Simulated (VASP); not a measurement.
The system is I.

```
I
1.0
     3.63503   -2.39502    0.00000
     3.63503    2.39502    0.00000
     0.00000    0.00000    9.79344
I
4
Cartesian
  3.6350 -0.7152 3.7646
  3.6350 1.6799 1.1321
  3.6350 0.7152 6.0288
  3.6350 -1.6799 8.6613
```

- Program: VASP 6.6.1
- Task: relaxation of cell and atoms
- Functional: revPBE
- Potentials or basis: VASP PAW PBE potentials, release 64 (I)
- Cutoff: 600 eV
- k mesh: 7 × 7 × 3
- Occupations: fermi-dirac, width 0.05 eV
- Spin: no spin polarisation

At the start: pressure 2.8 GPa; volume 42.63 Å³/atom.

Task: How do energy, volume and symmetry change on relaxing?

Result: Over 29 steps the energy falls by 116.7 meV/atom and the volume is 72.14 Å³/atom (+69.2 %); space group Cmce (No. 64, to 0.1 Å) before and after.

Step by step:
| step | energy change (eV) | largest force (eV/Å) | pressure (GPa) | volume (Å³) |
| --- | --- | --- | --- | --- |
| 1 | 0.0000 | 0.8255 | 2.77 | 170.52 |
| 2 | -0.0927 | 0.4709 | -0.68 | 189.31 |
| 3 | -0.1326 | 0.1436 | 0.33 | 181.95 |
| 4 | -0.1929 | 0.1192 | 0.26 | 187.13 |
| 5 | -0.3153 | 0.0519 | 0.20 | 202.64 |
| 6 | -0.4130 | 0.0917 | 0.35 | 233.45 |
| 7 | -0.4196 | 0.1413 | 0.42 | 244.58 |
| 8 | -0.3532 | 0.5657 | -0.96 | 275.19 |
| 9 | -0.4304 | 0.1136 | -0.04 | 252.39 |
| 10 | -0.4415 | 0.0902 | -0.09 | 259.19 |
| 11 | -0.4554 | 0.0483 | -0.18 | 277.82 |
| 12 | -0.4239 | 0.5328 | 0.73 | 273.68 |
| 13 | -0.4584 | 0.0796 | 0.01 | 276.90 |
| 14 | -0.4625 | 0.0485 | 0.02 | 276.47 |
| 15 | -0.4628 | 0.0592 | 0.10 | 274.96 |
| 16 | -0.4649 | 0.0157 | 0.05 | 275.77 |
| 17 | -0.4649 | 0.0169 | 0.05 | 275.70 |
| 18 | -0.4631 | 0.1101 | -0.16 | 279.14 |
| 19 | -0.4652 | 0.0295 | 0.00 | 276.54 |
| 20 | -0.4657 | 0.0079 | 0.00 | 277.90 |
| 21 | -0.4659 | 0.0133 | 0.00 | 279.23 |
| 22 | -0.4662 | 0.0108 | 0.00 | 280.24 |
| 23 | -0.4666 | 0.0049 | 0.00 | 283.23 |
| 24 | -0.4663 | 0.0147 | 0.00 | 289.13 |
| 25 | -0.4667 | 0.0055 | 0.00 | 284.98 |
| 26 | -0.4662 | 0.0500 | 0.10 | 285.69 |
| 27 | -0.4667 | 0.0085 | 0.02 | 285.14 |
| 28 | -0.4668 | 0.0041 | 0.02 | 286.08 |
| 29 | -0.4669 | 0.0076 | 0.00 | 288.54 |

Final structure:
```
I
1.0
     5.92640   -2.46023    0.00000
     5.92640    2.46023    0.00000
     0.00000    0.00000    9.89486
I
4
Direct
  0.64555 0.35445 0.37896
  0.14555 0.85445 0.12104
  0.35445 0.64555 0.62104
  0.85445 0.14555 0.87896
```

Caveat: the volume moved by over 15 % at a fixed basis, so the end points are rough; this functional lacks dispersion, which holds the molecules together, so the pressure and a relaxed volume are unreliable; the PAW data sets were made with another functional, which shifts forces and pressure a little.

Timing: the revPBE cell relaxation behind this (4 atoms in its input) took 16 min of wall time on one MPI rank of Intel Xeon 6975P-C (Granite Rapids). Launch command: `mpirun -np 1 vasp_std > vasp.out`. The host was shared with other jobs, which can slow a run.
